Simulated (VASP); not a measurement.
# ZrS in VASP: single point with PBEsol

Aim: the single point of ZrS with PBEsol.

Program: VASP 6.6.1. These are calculated values, not measurements. Logs are shortened: lines on timing, memory, paths and dates and some standing lists are left out, and cuts for length are marked.

## 1. The cell of the first run

The cell holds a wire or tube with vacuum around it, 16 atoms: a = 13.200 Å, b = 13.000 Å, c = 8.948 Å, α = 90.00°, β = 90.00°, γ = 90.00°.

## 2. Single point, PBEsol

Input file INCAR:

```
SYSTEM = ZrS
PREC = Accurate ; ENCUT = 520
EDIFF = 1E-7 ; ISMEAR = 0
SIGMA = 0.05 ; LREAL = Auto
LASPH = .True. ; NELM = 60
ALGO = Normal ; ISIF = 2
LWAVE = .False. ; LCHARG = .False.
GGA = PS ; NBANDS = 86
```

Input file KPOINTS:

```
regular mesh
0
Gamma
  1 1 6
  0 0 0
```

Input file POSCAR:

```
ZrS
1.0
   13.2000000000      0.0000000000      0.0000000000
    0.0000000000     13.0000000000      0.0000000000
    0.0000000000      0.0000000000      8.9480354922
Zr S
8 8
Direct
    0.5798890982      0.5000000000      0.0000000000
    0.4201109018      0.5000000000      0.3333333333
    0.3402218037      0.3594992234      0.0000000000
    0.6597781963      0.3594992234      0.3333333333
    0.5000000000      0.6405007766      0.6666666667
    0.3402218037      0.6405007766      0.0000000000
    0.6597781963      0.6405007766      0.3333333333
    0.5000000000      0.3594992234      0.6666666667
    0.4201109018      0.5000000000      0.8333333333
    0.5798890982      0.5000000000      0.5000000000
    0.5000000000      0.3594992234      0.1666666667
    0.3402218037      0.6405007766      0.5000000000
    0.6597781963      0.6405007766      0.8333333333
    0.5000000000      0.6405007766      0.1666666667
    0.3402218037      0.3594992234      0.5000000000
    0.6597781963      0.3594992234      0.8333333333
```

Potentials or basis: VASP PAW PBE potentials, release 64 (Zr_sv, S).

Run with:

```console
$ cat potpaw_PBE.64/Zr_sv/POTCAR potpaw_PBE.64/S/POTCAR > POTCAR
$ mpirun -np 1 vasp_std > vasp.out
```

OUTCAR:

```text
SYSTEM = ZrS
   PREC = Accurate
   ENCUT = 520
   EDIFF = 1E-7
   ISMEAR = 0
   LREAL = Auto
   LASPH = .True.
   NELM = 60
   ISIF = 2
   GGA = PS

 ion  position               nearest neighbor table
   1  0.580  0.500  0.000-  13 2.58  16 2.58  14 2.58  11 2.58   9 2.58   7 3.65   4 3.65   8 3.65
                             5 3.65   6 3.65   3 3.65   2 3.65
   2  0.420  0.500  0.333-  12 2.58  15 2.58  14 2.58  11 2.58  10 2.58   6 3.65   3 3.65   7 3.65
                             4 3.65   1 3.65   8 3.65   5 3.65
   3  0.340  0.359  0.000-   9 2.58  11 2.58   6 3.65   2 3.65   8 3.65   1 3.65
   4  0.660  0.359  0.333-  11 2.58  10 2.58   7 3.65   1 3.65   2 3.65   8 3.65
   5  0.500  0.641  0.667-  13 2.58   9 2.58  12 2.58  10 2.58   8 3.65   6 3.65   1 3.65   7 3.65
                             2 3.65
   6  0.340  0.641  0.000-   9 2.58  14 2.58   3 3.65   2 3.65   5 3.65   1 3.65
   7  0.660  0.641  0.333-  14 2.58  10 2.58   4 3.65   1 3.65   2 3.65   5 3.65
   8  0.500  0.359  0.667-  16 2.58   9 2.58  15 2.58  10 2.58   5 3.65   3 3.65   1 3.65   4 3.65
                             2 3.65
   9  0.420  0.500  0.833-   3 2.58   6 2.58   5 2.58   8 2.58   1 2.58
  10  0.580  0.500  0.500-   4 2.58   7 2.58   5 2.58   8 2.58   2 2.58
  11  0.500  0.359  0.167-   4 2.58   2 2.58   3 2.58   1 2.58
  12  0.340  0.641  0.500-   2 2.58   5 2.58
  13  0.660  0.641  0.833-   5 2.58   1 2.58
  14  0.500  0.641  0.167-   7 2.58   2 2.58   6 2.58   1 2.58
  15  0.340  0.359  0.500-   2 2.58   8 2.58
  16  0.660  0.359  0.833-   8 2.58   1 2.58

  LATTYP: Found a simple orthorhombic cell.
 ALAT       =     8.9480354922
 B/A-ratio  =     1.4528328605
 C/A-ratio  =     1.4751841353

  Lattice vectors:

 A1 = (   0.0000000000,   0.0000000000,  -8.9480354922)
 A2 = (   0.0000000000,  13.0000000000,   0.0000000000)
 A3 = (  13.2000000000,   0.0000000000,   0.0000000000)

Analysis of symmetry for initial positions (statically):
=====================================================================
 Subroutine PRICEL returns:
 Original cell was already a primitive cell.

 Routine SETGRP: Setting up the symmetry group for a
 simple orthorhombic supercell.

 Subroutine GETGRP returns: Found  4 space group operations
 (whereof  2 operations were pure point group operations)
 out of a pool of  8 trial point group operations.

The static configuration has the point symmetry C_1h.
 The point group associated with its full space group is C_2h.

Analysis of symmetry for dynamics (positions and initial velocities):
=====================================================================
 Subroutine PRICEL returns:
 Original cell was already a primitive cell.

 Routine SETGRP: Setting up the symmetry group for a
 simple orthorhombic supercell.

 Subroutine GETGRP returns: Found  4 space group operations
[... 123 lines left out ...]
   NUPDOWN=      -1.0000    fix difference up-down
   EMIN   =  10.00;   EMAX   =-10.00  energy-range for DOS
   EFERMI =   0.00;   METHOD = LEGACY
   ISMEAR =     0;   SIGMA  =   0.05  broadening in eV -4-tet -1-fermi 0-gaus
   EFERMI_NEDOS =   21; number of points for ismear=-14 and -15
   IALGO  =     38    algorithm
   IMIX   =      4    mixing-type and parameters
     AMIX     =   0.40;   BMIX     =  1.00
     AMIX_MAG =   1.60;   BMIX_MAG =  1.00
  volume/ion in A,a.u.               =      95.97       647.62
  Fermi-wavevector in a.u.,A,eV,Ry     =   0.743785  1.405550  7.526960  0.553216
  Thomas-Fermi vector in A             =   1.838982
   LORBIT       =      0    0 simple, 1 ext, 2 COOP (PROOUT), +10 PAW based schemes
   GGA     = PS    functional components
   LHFCALC =     F    Hartree Fock is set to
   AEXX    =    0.0000 exact exchange contribution
   IVDW    =     0    specifies the selected vdW correction
   LEPSILON=     F    determine dielectric tensor
   LRPA    =     F    only Hartree local field effects (RPA)
 non-spin polarized calculation
 Gauss-broadening in eV      SIGMA  =   0.05
  energy-cutoff  :      520.00
  volume of cell :     1535.48
 maximum number of plane-waves:     41369
 NGX is ok and might be reduce to    98
   NGX = 49   NGY = 49   NGZ = 33

 number of electron     143.9999996 magnetization

 Free energy of the ion-electron system (eV)
  ---------------------------------------------------
  ext. energy  EPLUGINS =         0.00000000
  ---------------------------------------------------
  free energy    TOTEN  =      -109.19275509 eV

  energy without entropy =     -109.16329480  energy(sigma->0) =     -109.17802495

 E-fermi :  -1.0767     XC(G=0):  -3.6483

 val. band max:       -1.1168175092   @ k =   0.0000   0.0000   0.5000
 cond. band min:      -1.0641198621   @ k =   0.0000   0.0000   0.5000
 fundamental gap:      0.0526976470
 Fermi energy:        -1.0766786005

 k-point     1 :       0.0000    0.0000    0.0000
  band No.  band energies     occupation
      1     -51.1318      2.00000
      2     -51.1316      2.00000
      3     -51.1274      2.00000
      4     -51.1272      2.00000
      5     -50.7631      2.00000
      6     -50.7579      2.00000
[... 337 lines left out ...]
     83      -0.1897      0.00000
     84      -0.0611      0.00000
 [bands above 84 left out]

------------------------ aborting loop because EDIFF is reached ----------------------------------------

  FORCE on cell =-STRESS in cart. coord.  units (eV):
  Direction    XX          YY          ZZ          XY          YZ          ZX
  --------------------------------------------------------------------------------------
  -------------------------------------------------------------------------------------
  Total      -28.1932042    -24.0287829    -27.3218571      0.0000000      0.0000000     -9.5145498
  in kB      -29.4177897    -25.0724847    -28.5085951      0.0000000      0.0000000     -9.9278189
  external PRESSURE =     -27.6662898 kB  Pullay stress =       0.0000000 kB

 VOLUME and BASIS-vectors are now :
 -----------------------------------------------------------------------------
  energy-cutoff  :      520.00
  volume of cell :     1535.48
      direct lattice vectors                 reciprocal lattice vectors
    13.200000000  0.000000000  0.000000000     0.075757576  0.000000000  0.000000000
     0.000000000 13.000000000  0.000000000     0.000000000  0.076923077  0.000000000
     0.000000000  0.000000000  8.948035492     0.000000000  0.000000000  0.111756374

 POSITION                                       TOTAL-FORCE (eV/Angst)
 -----------------------------------------------------------------------------------
      7.65454      6.50000      0.00000         0.290711      0.000000     -1.644764
      5.54546      6.50000      2.98268        -0.290711      0.000000      1.644764
      4.49093      4.67349      0.00000         2.275973      2.519569      0.615741
      8.70907      4.67349      2.98268        -2.275973      2.519569     -0.615741
      6.60000      8.32651      5.96536        -0.000000     -1.944897     -0.000000
      4.49093      8.32651      0.00000         2.275973     -2.519569      0.615741
[... 8 lines left out ...]
      4.49093      4.67349      4.47402         1.095429      0.168992      0.124044
      8.70907      4.67349      7.45670        -1.095429      0.168992     -0.124044
 -----------------------------------------------------------------------------------
    total drift:                                0.000015      0.000000      0.000010

  FREE ENERGIE OF THE ION-ELECTRON SYSTEM (eV)
  ---------------------------------------------------
  free  energy   TOTEN  =      -109.1927550857 eV

  energy  without entropy=     -109.1632948047  energy(sigma->0) =     -109.17802495
```

OSZICAR:

```text
N       E                     dE             d eps       ncg     rms          rms(c)
DAV:   1     0.131644634406E+04    0.13164E+04   -0.60723E+04   856   0.129E+03
DAV:   2     0.715409281417E+02   -0.12449E+04   -0.12211E+04   918   0.319E+02
DAV:   3    -0.107448544303E+03   -0.17899E+03   -0.17713E+03   872   0.101E+02
[... 19 lines left out ...]
DAV:  23    -0.109192752873E+03   -0.12607E-05   -0.65895E-07   704   0.164E-03    0.784E-04
DAV:  24    -0.109192754174E+03   -0.13010E-05   -0.28950E-07   592   0.100E-03    0.378E-04
DAV:  25    -0.109192754700E+03   -0.52602E-06   -0.68677E-08   576   0.451E-04    0.197E-04
DAV:  26    -0.109192755026E+03   -0.32616E-06   -0.22497E-08   536   0.347E-04    0.103E-04
DAV:  27    -0.109192755086E+03   -0.59972E-07    0.23608E-09   512   0.196E-04
   1 F= -.10919276E+03 E0= -.10917802E+03  d E =-.294603E-01
```

It took 15 min on 1 thread of Intel Xeon 6975P-C (Granite Rapids), shared host; peak memory 1.3 GiB.

What came out:

| Quantity | Value |
| --- | --- |
| Free energy | -109.1928 eV |
| Largest force | 3.451 eV/Å |
| Band gap on the k mesh | 0.05 eV |

Forces in eV/Å, atoms in the order of the input:
```
Zr   0.291  0.000 -1.645
Zr  -0.291  0.000  1.645
Zr   2.276  2.520  0.616
Zr  -2.276  2.520 -0.616
Zr   0.000 -1.945  0.000
Zr   2.276 -2.520  0.616
Zr  -2.276 -2.520 -0.616
Zr   0.000  1.945  0.000
S    0.045  0.000 -0.118
S   -0.045  0.000  0.118
S    0.000 -0.767  0.000
S    1.095 -0.169  0.124
S   -1.095 -0.169 -0.124
S    0.000  0.767  0.000
S    1.095  0.169  0.124
S   -1.095  0.169 -0.124
```

Caveat: the PAW data sets were made with another functional, which shifts forces and pressure a little.
